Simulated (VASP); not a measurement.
# Ir4W (P6/mmm) in VASP: further runs

The runs below take Ir4W through single point, with PBE, r2SCAN.

Program: VASP 6.6.1. These are calculated values, not measurements. Logs are shortened: lines on timing, memory, paths and dates and some standing lists are left out, and cuts for length are marked.

**1. The cell of the first run**

It takes space group P6/mmm (No. 191, hexagonal). Conventional cell: a = 5.210 Å, b = 5.210 Å, c = 4.737 Å, α = 90.00°, β = 90.00°, γ = 120.00°. Within 3.6 Å of Ir (site symmetry mmm) lie 2 W at 2.61 Å and 8 Ir at 2.61 to 3.52 Å. Within 3.1 Å of Ir (site symmetry 6/mmm) lie 2 W at 2.37 Å. W (site symmetry 6/mmm) has 8 Ir at 2.37 to 2.61 Å within 3.1 Å.

The cell was generated, and may not be a known phase.

**2. Single point, PBE**

INCAR reads:

```
SYSTEM = Ir4W
ALGO = Normal ; EDIFF = 1E-6
ENCUT = 500 ; GGA = PE
GGA_COMPAT = .False. ; ISIF = 2
ISMEAR = 0 ; LASPH = .True.
LCHARG = .False. ; LREAL = .False.
LWAVE = .False. ; NBANDS = 33
NELM = 120 ; PREC = Accurate
SIGMA = 0.2
```

KPOINTS reads:

```
k-points
0
Gamma
  5 5 3
  0 0 0
```

POSCAR reads:

```
Ir4W
1.0
    5.2100743484      0.0000000000      0.0000000000
   -2.6050371742      4.5120567414      0.0000000000
    0.0000000000      0.0000000000      4.7373570998
Ir W
4 1
Direct
    0.5000000000      0.0000000000      0.0000000000
    0.0000000000      0.5000000000      0.0000000000
    0.5000000000      0.5000000000      0.0000000000
    0.0000000000      0.0000000000      0.5000000000
    0.0000000000      0.0000000000      0.0000000000
```

Potentials or basis: VASP PAW PBE potentials, release 64 (Ir, W_sv).

Run with:

```
$ cat potpaw_PBE.64/Ir/POTCAR potpaw_PBE.64/W_sv/POTCAR > POTCAR
$ mpirun -np 1 vasp_std > vasp.out
```

OUTCAR:

```text
SYSTEM = Ir4W
   EDIFF = 1E-6
   ENCUT = 500
   GGA = PE
   ISIF = 2
   ISMEAR = 0
   LASPH = .True.
   LREAL = .False.
   NELM = 120
   PREC = Accurate

 ion  position               nearest neighbor table
   1  0.500  0.000  0.000-   5 2.61   5 2.61   2 2.61   3 2.61   3 2.61   2 2.61
   2  0.000  0.500  0.000-   3 2.61   3 2.61   5 2.61   5 2.61   1 2.61   1 2.61
   3  0.500  0.500  0.000-   2 2.61   2 2.61   5 2.61   1 2.61   1 2.61   5 2.61
   4  0.000  0.000  0.500-   5 2.37   5 2.37
   5  0.000  0.000  0.000-   4 2.37   4 2.37   1 2.61   1 2.61   3 2.61   2 2.61   2 2.61   3 2.61

  LATTYP: Found a hexagonal cell.
 ALAT       =     5.2100743484
 C/A-ratio  =     0.9092686175

  Lattice vectors:

 A1 = (   5.2100743484,   0.0000000000,   0.0000000000)
 A2 = (  -2.6050371742,   4.5120567414,   0.0000000000)
 A3 = (   0.0000000000,   0.0000000000,   4.7373570998)

Analysis of symmetry for initial positions (statically):
=====================================================================
 Subroutine PRICEL returns:
 Original cell was already a primitive cell.

 Routine SETGRP: Setting up the symmetry group for a
 hexagonal supercell.

 Subroutine GETGRP returns: Found 24 space group operations
 (whereof 24 operations were pure point group operations)
 out of a pool of 24 trial point group operations.

The static configuration has the point symmetry D_6h.

Analysis of symmetry for dynamics (positions and initial velocities):
=====================================================================
 Subroutine PRICEL returns:
 Original cell was already a primitive cell.

 Routine SETGRP: Setting up the symmetry group for a
 hexagonal supercell.

 Subroutine GETGRP returns: Found 24 space group operations
 (whereof 24 operations were pure point group operations)
 out of a pool of 24 trial point group operations.

The dynamic configuration has the point symmetry D_6h.

 Subroutine INISYM returns: Found 24 space group operations
 (whereof 24 operations are pure point group operations),
 and found     1 'primitive' translations

----------------------------------------------------------------------------------------

                                     Primitive cell

  volume of cell :     111.3665
[... 77 lines left out ...]
   LASPH  =      T    aspherical Exc in radial PAW
   ENCUT  =  500.0 eV  36.75 Ry    6.06 a.u.   9.50  9.50  8.64*2*pi/ulx,y,z
   NELM   =    120;   NELMIN=  2; NELMDL= -5     # of ELM steps
   EDIFF  = 0.1E-05   stopping-criterion for ELM
   LREAL  =      F    real-space projection
   EDIFFG = 0.1E-04   stopping-criterion for IOM
   NSW    =      0    number of steps for IOM
   IBRION =     -1    ionic relax: 0-MD 1-quasi-New 2-CG
   NFREE  =      0    steps in history (QN), initial steepest desc. (CG)
   ISIF   =      2    stress and relaxation
   ISYM   =      2    0-nonsym 1-usesym 2-fastsym
   POTIM  = 0.5000    time-step for ionic-motion
   TEBEG  =    0.0;   TEEND  =   0.0 temperature during run
   PSTRESS=    0.0 pullay stress
   NELECT =      50.0000    total number of electrons
   NUPDOWN=      -1.0000    fix difference up-down
   EMIN   =  10.00;   EMAX   =-10.00  energy-range for DOS
   EFERMI =   0.00;   METHOD = LEGACY
   ISMEAR =     0;   SIGMA  =   0.20  broadening in eV -4-tet -1-fermi 0-gaus
   EFERMI_NEDOS =   21; number of points for ismear=-14 and -15
   IALGO  =     38    algorithm
   IMIX   =      4    mixing-type and parameters
     AMIX     =   0.40;   BMIX     =  1.00
     AMIX_MAG =   1.60;   BMIX_MAG =  1.00
  volume/ion in A,a.u.               =      22.27       150.31
  Fermi-wavevector in a.u.,A,eV,Ry     =   1.253564  2.368893 21.380516  1.571424
  Thomas-Fermi vector in A             =   2.387411
   LORBIT       =      0    0 simple, 1 ext, 2 COOP (PROOUT), +10 PAW based schemes
   GGA     = PE    functional components
   LHFCALC =     F    Hartree Fock is set to
   AEXX    =    0.0000 exact exchange contribution
   IVDW    =     0    specifies the selected vdW correction
   LEPSILON=     F    determine dielectric tensor
   LRPA    =     F    only Hartree local field effects (RPA)
 non-spin polarized calculation
 Gauss-broadening in eV      SIGMA  =   0.20
  energy-cutoff  :      500.00
  volume of cell :      111.37
 maximum number of plane-waves:      2849
 NGX is ok and might be reduce to    40

 number of electron      49.9999995 magnetization

 Free energy of the ion-electron system (eV)
  ---------------------------------------------------
  ext. energy  EPLUGINS =         0.00000000
  ---------------------------------------------------
  free energy    TOTEN  =       -40.92152808 eV

  energy without entropy =      -40.73158175  energy(sigma->0) =      -40.82655491

 E-fermi :   4.5684     XC(G=0): -10.8973

 val. band max:        4.5368629417   @ k =   0.2000   0.2000   0.0000
 cond. band min:       4.5724624763   @ k =   0.4000   0.2000   0.3333
 fundamental gap:      0.0355995346
 Fermi energy:         4.5683723235

 k-point     1 :       0.0000    0.0000    0.0000
  band No.  band energies     occupation
      1     -69.8981      2.00000
      2     -34.3759      2.00000
      3     -34.0267      2.00000
      4     -34.0267      2.00000
      5      -3.7920      2.00000
      6      -2.0474      2.00000
[... 349 lines left out ...]
     32       6.5864      0.00000
     33       7.9691      0.00000

------------------------ aborting loop because EDIFF is reached ----------------------------------------

  FORCE on cell =-STRESS in cart. coord.  units (eV):
  Direction    XX          YY          ZZ          XY          YZ          ZX
  --------------------------------------------------------------------------------------
  -------------------------------------------------------------------------------------
  Total        0.0945156      0.0945156      0.7416420      0.0000000      0.0000000      0.0000000
  in kB        1.3597513      1.3597513     10.6696529      0.0000000      0.0000000      0.0000000
  external PRESSURE =       4.4630519 kB  Pullay stress =       0.0000000 kB

 VOLUME and BASIS-vectors are now :
 -----------------------------------------------------------------------------
  energy-cutoff  :      500.00
  volume of cell :      111.37
      direct lattice vectors                 reciprocal lattice vectors
     5.210074348  0.000000000  0.000000000     0.191935841  0.110814209  0.000000000
    -2.605037174  4.512056741  0.000000000     0.000000000  0.221628419  0.000000000
     0.000000000  0.000000000  4.737357100     0.000000000  0.000000000  0.211088161

 POSITION                                       TOTAL-FORCE (eV/Angst)
 -----------------------------------------------------------------------------------
      2.60504      0.00000      0.00000         0.000000      0.000000      0.000000
     -1.30252      2.25603      0.00000         0.000000      0.000000      0.000000
      1.30252      2.25603      0.00000        -0.000000      0.000000      0.000000
      0.00000      0.00000      2.36868        -0.000000      0.000000      0.000000
      0.00000      0.00000      0.00000        -0.000000      0.000000      0.000000
 -----------------------------------------------------------------------------------
    total drift:                               -0.000000      0.000000     -0.000000

  FREE ENERGIE OF THE ION-ELECTRON SYSTEM (eV)
  ---------------------------------------------------
  free  energy   TOTEN  =       -40.9215280756 eV

  energy  without entropy=      -40.7315817491  energy(sigma->0) =      -40.82655491
```

Wall time 79 s (1 thread of AMD EPYC (Zen 3), shared host); peak memory 0.2 GiB.

What came out:

```
Free energy            : -40.9215 eV
Pressure               : 0.4 GPa
Band gap on the k mesh : zero (bands 25 and 26 overlap by 1.39 eV)
```

Caveat: the k points lie up to 0.44 Å⁻¹ apart, too coarse for converged energies and pressures of a metal; spin-orbit coupling is left out, which moves the levels of the heavy elements.

**3. Single point, PBE**

This run uses another cell than the first one, of 22.54 Å³/atom.

INCAR reads:

```
SYSTEM = Ir4W
PREC     = Accurate       ! precision mode
ENCUT    = 500            ! plane-wave cutoff, eV
EDIFF    = 1E-6           ! SCF threshold, eV
ISMEAR   = 0              ! smearing method
SIGMA    = 0.2            ! smearing width, eV
LREAL    = .FALSE.        ! projectors in reciprocal space
LASPH    = .TRUE.         ! aspherical terms in the spheres
NELM     = 120            ! most SCF steps
ALGO     = Normal         ! electronic algorithm
ISIF     = 2              ! what is computed and relaxed
LWAVE    = .FALSE.        ! write WAVECAR
LCHARG   = .TRUE.         ! write CHGCAR
GGA      = PE             ! functional
LELF     = .TRUE.         ! ELF
LVHAR    = .TRUE.       
NBANDS   = 33             ! bands
GGA_COMPAT= .FALSE.
```

KPOINTS reads:

```
regular mesh
0
G
  6 6 2
  0 0 0
```

POSCAR reads:

```
Ir4W
1.0
    4.2040887428      0.0000000000      0.0000000000
   -2.1020443714      3.6408476510      0.0000000000
    0.0000000000      0.0000000000      7.3619657925
Ir W
4 1
Direct
    0.3333333333      0.6666666667      0.0000000000
    0.6666666667      0.3333333333      0.0000000000
    0.0000000000      0.0000000000      0.1835529074
    0.0000000000      0.0000000000      0.8164470926
    0.0000000000      0.0000000000      0.5000000000
```

Potentials or basis: VASP PAW PBE potentials, release 64 (Ir, W_sv).

Run with:

```
$ cat potpaw_PBE.64/Ir/POTCAR potpaw_PBE.64/W_sv/POTCAR > POTCAR
$ mpirun -np 1 vasp_std > vasp.out
```

It took 76 s on 1 thread of Intel Xeon 8481C, shared host; peak memory 0.24 GiB.

The run converged. Its results:

| Item | Value |
| --- | --- |
| Free energy | -40.5332 eV |
| Pressure | 0.3 GPa |
| Largest force | 0.182 eV/Å |
| Band gap on the k mesh | zero (bands 25 and 26 overlap by 0.90 eV) |

Forces on the atoms (eV/Å):
```
Ir   0.000  0.000  0.000
Ir   0.000  0.000  0.000
Ir   0.000  0.000 -0.182
Ir   0.000  0.000  0.182
W    0.000  0.000  0.000
```

Stress tensor (GPa, compression positive):
```
-0.37  0.00  0.00
 0.00 -0.37  0.00
 0.00  0.00  1.53
```

Levels at points of the mesh, in eV from the Fermi level:
| k point | band 22 | band 23 | band 24 | band 25 | band 26 | band 27 | band 28 | band 29 |
| --- | --- | --- | --- | --- | --- | --- | --- | --- |
| (0.00, 0.00, 0.00) | -0.81 | -0.37 | -0.37 | -0.29 | 0.08 | 0.08 | 0.16 | 0.16 |
| (0.50, 0.00, 0.00) | -0.97 | -0.45 | -0.31 | 0.57 | 0.97 | 1.09 | 1.31 | 1.33 |
| (0.00, 0.00, 0.50) | -1.23 | -0.80 | -0.44 | -0.44 | -0.33 | -0.33 | 0.61 | 0.61 |
| (0.50, 0.00, 0.50) | -1.33 | -0.83 | 0.07 | 0.22 | 0.41 | 0.57 | 0.74 | 1.08 |

Caveat: the k points lie up to 0.43 Å⁻¹ apart, too coarse for converged energies and pressures of a metal; spin-orbit coupling is left out, which moves the levels of the heavy elements.

**4. Single point, r2SCAN**

This run uses another cell than the first one, of 17.17 Å³/atom.

POSCAR reads:

```
Ir4W
1.0
    4.3114447321      0.0000000000      0.0000000000
   -2.1557223661      3.7338206650      0.0000000000
    0.0000000000      0.0000000000      5.3325230125
Ir W
4 1
Direct
    0.3333333333      0.6666666667      0.7379662009
    0.3333333333      0.6666666667      0.2620337991
    0.6666666667      0.3333333333      0.2620337991
    0.6666666667      0.3333333333      0.7379662009
    0.0000000000      0.0000000000      0.0000000000
```

INCAR.step1 reads:

```
SYSTEM = Ir4W
ALGO = Normal
EDIFF = 1E-5
ENCUT = 550
GGA = PE
GGA_COMPAT = .FALSE.
ISMEAR = 0
LASPH = .TRUE.
LCHARG = .FALSE.
LREAL = .FALSE.
LWAVE = .TRUE.
NBANDS = 33
NELM = 120
PREC = Accurate
SIGMA = 0.1
```

INCAR.step2 reads:

```
SYSTEM = Ir4W
ALGO = Normal
EDIFF = 1E-6
ENCUT = 550
GGA_COMPAT = .FALSE.
ISIF = 2
ISMEAR = 0
ISTART = 1
LASPH = .TRUE.
LCHARG = .FALSE.
LMIXTAU = .TRUE.
LREAL = .FALSE.
LWAVE = .FALSE.
METAGGA = R2SCAN
NBANDS = 33
NELM = 120
PREC = Accurate
SIGMA = 0.1
```

KPOINTS reads:

```
k-points
0
G
  12 12 6
  0 0 0
```

Run with:

```
$ cat potpaw_PBE.64/Ir/POTCAR potpaw_PBE.64/W_sv/POTCAR > POTCAR
$ cp INCAR.step1 INCAR
$ mpirun -np 1 vasp_std > vasp.out
$ cp INCAR.step2 INCAR
$ mpirun -np 1 vasp_std > vasp.out
```

Wall time 25 min (1 thread of Oxide Virtual Turin-like, shared host); peak memory 0.33 GiB.

It converged, with:

- Free energy: -258.1374 eV
- Pressure: -4.1 GPa
- Largest force: 0.021 eV/Å
- Band gap on the k mesh: zero (bands 25 and 26 overlap by 1.21 eV)

Forces in eV/Å, atoms in the order of the input:
```
Ir   0.000  0.000  0.021
Ir   0.000  0.000 -0.021
Ir   0.000  0.000 -0.021
Ir   0.000  0.000  0.021
W    0.000  0.000  0.000
```

Stress tensor (GPa, compression positive):
```
-4.61  0.00  0.00
 0.00 -4.61  0.00
 0.00  0.00 -3.03
```

Levels at points of the mesh, in eV from the Fermi level:
```csv
k point,band 23,band 24,band 25,band 26,band 27,band 28
"(0.00, 0.00, 0.00)",-1.87,-0.05,-0.05,0.07,0.07,1.48
"(0.50, 0.00, 0.00)",-0.11,0.13,0.19,0.42,0.55,0.74
"(0.00, 0.00, 0.50)",-1.90,-1.46,-0.75,-0.75,0.67,1.40
"(0.50, 0.00, 0.50)",-1.30,-0.97,-0.96,-0.33,-0.11,0.20
```

Caveat: the cell stands under tension; the PAW data sets were made with another functional, which shifts forces and pressure a little; spin-orbit coupling is left out, which moves the levels of the heavy elements.

**5. Summary**

| level | cell | k mesh | cutoff (eV) | smearing | gap on the mesh (eV) | pressure (GPa) | largest force (eV/Å) |
| --- | --- | --- | --- | --- | --- | --- | --- |
| PBE | a = 5.210, b = 5.210, c = 4.737 Å, angles 90.0, 90.0, 120.0°, 5 atoms, atomic positions A | 5 × 5 × 3 | 500 | gaussian 0.2 eV | none | 0.4 | - |
| PBE | a = 4.204, b = 4.204, c = 7.362 Å, angles 90.0, 90.0, 120.0°, 5 atoms, atomic positions B | 6 × 6 × 2 | 500 | gaussian 0.2 eV | none | 0.3 | 0.18 |
| r2SCAN | a = 4.311, b = 4.311, c = 5.333 Å, angles 90.0, 90.0, 120.0°, 5 atoms, atomic positions C | 12 × 12 × 6 | 550 | gaussian 0.1 eV | none | -4.1 | 0.02 |

Alike in all rows: task single point; potentials or basis VASP PAW PBE potentials, release 64 (Ir, W_sv); no spin polarisation.

Caveats: some runs use coarse meshes; spin-orbit coupling is left out, which moves the levels of the heavy elements; the cell stands under tension (at least some runs); the PAW data sets were made with another functional, which shifts forces and pressure a little (at least some runs).

Absolute energies hang on the potentials; compare differences alone.

The gap in the log of VASP goes by the Fermi energy; the results here count the filled bands.